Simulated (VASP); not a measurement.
# TiNi (Pm-3m) in VASP: notebook, part 2 of 2

VASP 6.6.1. The steps go on from the part before.

### Step 3. Single point, LDA, collinear spin, ferromagnetic start

This run uses another cell than the first one, of 12.27 Å³/atom.

Input file INCAR:

```
  PREC = Accurate
  ENCUT = 600
  EDIFF = 1E-6
  ISMEAR = -1
  SIGMA = 0.05
  LREAL = False
  LASPH = True
  NELM = 200
  ALGO = Normal
  ISIF = 2
  LWAVE = False
  LCHARG = False
  ISPIN = 2
  MAGMOM = 0 1.5
  LORBIT = 11
  LMAXMIX = 4
  GGA = CA
  NBANDS = 22
  GGA_COMPAT = False
```

Input file KPOINTS:

```
Automatic mesh
0
Gamma
  9 9 9
```

Input file POSCAR:

```
TiNi
1.0
    2.9061634940      0.0000000000      0.0000000000
    0.0000000000      2.9061634940      0.0000000000
    0.0000000000      0.0000000000      2.9061634940
Ti Ni
1 1
Direct
    0.5000000000      0.5000000000      0.5000000000
    0.0000000000      0.0000000000      0.0000000000
```

Potentials or basis: VASP PAW LDA potentials, release 64 (Ti_sv, Ni).

Started as:

```sh
$ cat potpaw_LDA.64/Ti_sv/POTCAR potpaw_LDA.64/Ni/POTCAR > POTCAR
$ mpirun -np 1 vasp_std > vasp.out
```

OUTCAR:

```text
PREC = Accurate
   ENCUT = 600
   EDIFF = 1E-6
   ISMEAR = -1
   LREAL = False
   LASPH = True
   NELM = 200
   ISIF = 2
   ISPIN = 2
   LORBIT = 11
   GGA = CA

 ion  position               nearest neighbor table
   1  0.500  0.500  0.500-   2 2.52   2 2.52   2 2.52   2 2.52   2 2.52   2 2.52   2 2.52   2 2.52

   2  0.000  0.000  0.000-   1 2.52   1 2.52   1 2.52   1 2.52   1 2.52   1 2.52   1 2.52   1 2.52

  LATTYP: Found a simple cubic cell.
 ALAT       =     2.9061634940

  Lattice vectors:

[... 1417 lines left out ...]
  external PRESSURE =      61.7579502 kB  Pullay stress =       0.0000000 kB

 VOLUME and BASIS-vectors are now :
 -----------------------------------------------------------------------------
  energy-cutoff  :      600.00
  volume of cell :       24.54
      direct lattice vectors                 reciprocal lattice vectors
     2.906163494  0.000000000  0.000000000     0.344096264  0.000000000  0.000000000
     0.000000000  2.906163494  0.000000000     0.000000000  0.344096264  0.000000000
     0.000000000  0.000000000  2.906163494     0.000000000  0.000000000  0.344096264

 POSITION                                       TOTAL-FORCE (eV/Angst)
 -----------------------------------------------------------------------------------
      1.45308      1.45308      1.45308         0.000000      0.000000      0.000000
      0.00000      0.00000      0.00000         0.000000      0.000000      0.000000
 -----------------------------------------------------------------------------------
    total drift:                                0.000000      0.000000     -0.000000

  FREE ENERGIE OF THE ION-ELECTRON SYSTEM (eV)
  ---------------------------------------------------
  free  energy   TOTEN  =       -15.8733695998 eV

  energy  without entropy=      -15.8467892414  energy(sigma->0) =      -15.86007942

 total charge

# of ion       s       p       d       tot
------------------------------------------
    1        2.261   6.191   1.961  10.412
    2        0.625   0.535   8.372   9.531
--------------------------------------------------
tot          2.885   6.726  10.333  19.943

 magnetization (x)

# of ion       s       p       d       tot
------------------------------------------
    1       -0.000  -0.000  -0.000  -0.000
    2        0.000  -0.000   0.000   0.000
--------------------------------------------------
tot         -0.000  -0.000  -0.000  -0.000
```

stdout:

```text
POSCAR found type information on POSCAR TiNi
 POSCAR found :  2 types and       2 ions
 scaLAPACK will be used
 LDA part: xc-table for (Slater(with rela. corr.)+CA(PZ))
 , standard interpolation
 POSCAR, INCAR and KPOINTS ok, starting setup
 FFT: planning ... GRIDC
 FFT: planning ... GRID_SOFT
 FFT: planning ... GRID
 WAVECAR not read
 entering main loop
```

It took 31 s on 1 thread of Intel Xeon 8481C, shared host; peak memory 0.16 GiB.

What came out:

```yaml
Free_energy: -15.8734 eV
Pressure: 6.2 GPa
Band_gap_on_the_k_mesh: zero (filled and empty bands overlap)
Net_moment: 0.00 μB per cell
Valence_electrons_inside_the_program's_atomic_spheres: Ti 10.41; Ni 9.53
```

Levels at points of the mesh, in eV from the Fermi level:
Spin up:
```
           k point  band 9  band 10  band 11  band 12  band 13  band 14
(0.00, 0.00, 0.00)   -2.27    -2.27     0.44     0.44     2.87     2.87
```
Spin down:
```
           k point  band 8  band 9  band 10  band 11  band 12  band 13  band 14  band 15
(0.00, 0.00, 0.00)   -2.27   -2.27    -2.27     0.44     0.44     2.87     2.87     2.87
```

Caveat: the cell stands under pressure; the moments typed at the start vanished in this run.

### Step 4. Single point, LDA, collinear spin, ferromagnetic start

This run uses another cell than the first one, of 14.41 Å³/atom.

Input file INCAR:

```
SYSTEM = TiNi
PREC = Accurate ; ENCUT = 600
EDIFF = 1E-6 ; ISMEAR = -1
SIGMA = 0.05 ; LREAL = .False.
LASPH = .True. ; NELM = 200
ALGO = Normal ; ISIF = 2
LWAVE = .False. ; LCHARG = .False.
ISPIN = 2 ; MAGMOM = 0 1.5
LORBIT = 11 ; LMAXMIX = 4
NBANDS = 22 ; GGA_COMPAT = .False.
```

Input file KPOINTS:

```
Automatic mesh
0
Gamma
  9 9 9
  0 0 0
```

Input file POSCAR:

```
TiNi
1.0
    3.0657166962      0.0000000000      0.0000000000
    0.0000000000      3.0657166962      0.0000000000
    0.0000000000      0.0000000000      3.0657166962
Ti Ni
1 1
Direct
    0.5000000000      0.5000000000      0.5000000000
    0.0000000000      0.0000000000      0.0000000000
```

Started as:

```sh
$ cat potpaw_LDA.64/Ti_sv/POTCAR potpaw_LDA.64/Ni/POTCAR > POTCAR
$ mpirun -np 1 vasp_std > vasp.out
```

Wall time 41 s (1 thread of Intel Xeon 8481C, shared host); peak memory 0.16 GiB.

The run converged. Its results:

* Free energy: -15.6687 eV
* Pressure: -18.4 GPa
* Band gap on the k mesh: zero (filled and empty bands overlap)
* Net moment: 0.00 μB per cell
* Valence electrons inside the program's atomic spheres: Ti 10.19; Ni 9.29

Levels at points of the mesh, in eV from the Fermi level:
Spin up:
```csv
k point,band 8,band 9,band 10,band 11,band 12,band 13,band 14,band 15
"(0.00, 0.00, 0.00)",-1.85,-1.85,-1.85,0.39,0.39,2.33,2.33,2.33
```
Spin down:
```csv
k point,band 7,band 8,band 9,band 10,band 11,band 12,band 13,band 14,band 15,band 16
"(0.00, 0.00, 0.00)",-3.52,-1.85,-1.85,-1.85,0.39,0.39,2.33,2.33,2.33,8.19
```

Caveat: the cell stands under tension; the moments typed at the start vanished in this run.

### Step 5. Single point, LDA, collinear spin, ferromagnetic start

This run uses another cell than the first one, of 13.70 Å³/atom.

Input file INCAR:

```
ALGO     = Normal         # electronic algorithm
EDIFF    = 1E-6           # SCF threshold, eV
ENCUT    = 600            # plane-wave cutoff, eV
GGA_COMPAT= False        
ISIF     = 2              # what is computed and relaxed
ISMEAR   = -1             # smearing method
ISPIN    = 2              # spin polarisation
LASPH    = True           # aspherical terms in the spheres
LCHARG   = False          # write CHGCAR
LMAXMIX  = 4              # l up to which the mixer works
LORBIT   = 11             # projections on sites
LREAL    = False          # projectors in reciprocal space
LWAVE    = False          # write WAVECAR
MAGMOM   = 0 1.5          # initial moments
NBANDS   = 22             # bands
NELM     = 200            # most SCF steps
PREC     = Accurate       # precision mode
SIGMA    = 0.05           # smearing width, eV
```

Input file KPOINTS:

```
k-points
0
Gamma
  9 9 9
```

Input file POSCAR:

```
TiNi
1.0
    3.0143979645      0.0000000000      0.0000000000
    0.0000000000      3.0143979645      0.0000000000
    0.0000000000      0.0000000000      3.0143979645
Ti Ni
1 1
Direct
    0.5000000000      0.5000000000      0.5000000000
    0.0000000000      0.0000000000      0.0000000000
```

Started as:

```sh
$ cat potpaw_LDA.64/Ti_sv/POTCAR potpaw_LDA.64/Ni/POTCAR > POTCAR
$ mpirun -np 1 vasp_std > vasp.out
```

It used 30 s of CPU time on 1 thread of Intel Xeon 8481C, on a shared host.

The run converged. Its results:

| Quantity | Value |
| --- | --- |
| Free energy | -15.8058 eV |
| Pressure | -12.6 GPa |
| Band gap on the k mesh | zero (filled and empty bands overlap) |
| Net moment | 0.00 μB per cell |
| Valence electrons inside the program's atomic spheres | Ti 10.25; Ni 9.36 |

Levels at points of the mesh, in eV from the Fermi level:
Spin up:
```tsv
k point	band 8	band 9	band 10	band 11	band 12	band 13	band 14	band 15
(0.00, 0.00, 0.00)	-1.97	-1.97	-1.97	0.41	0.41	2.50	2.50	2.50
```
Spin down:
| k point | band 9 | band 10 | band 11 | band 12 | band 13 | band 14 |
| --- | --- | --- | --- | --- | --- | --- |
| (0.00, 0.00, 0.00) | -1.97 | -1.97 | 0.41 | 0.41 | 2.50 | 2.50 |

Caveat: the cell stands under tension; the moments typed at the start vanished in this run.
